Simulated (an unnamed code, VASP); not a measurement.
One calculation of Ge, two programs

```
CELL_PARAMETERS angstrom
4.90877 0.00000 0.00000
-2.45438 4.25112 0.00000
0.00000 0.00000 2.78634
ATOMIC_POSITIONS crystal
Ge 0.00000 0.00000 0.00000
Ge 0.33333 0.66667 0.50000
Ge 0.66667 0.33333 0.50000
```

Alike in both runs: task single point; functional PBE; k mesh 10 × 10 × 15; occupations fermi-dirac, width 0.1 eV; no spin polarisation.

|  | VASP | unnamed code |
| --- | --- | --- |
| version | VASP 6.6.1 | unnamed code |
| potentials or method | VASP PAW PBE potentials, release 64 (Ge_d) | plane waves (420 eV) with PAW, scalar-relativistic |
| plane-wave cutoff (eV) | 520 | 420 |
| valence electrons in the cell | 42 | 42 |

```csv
,VASP,unnamed code,unnamed code less VASP
pressure (GPa),0.2,0.2,-0.01
"traceless stress, the component that is largest in VASP (GPa)",0.18,0.18,-0.005
```
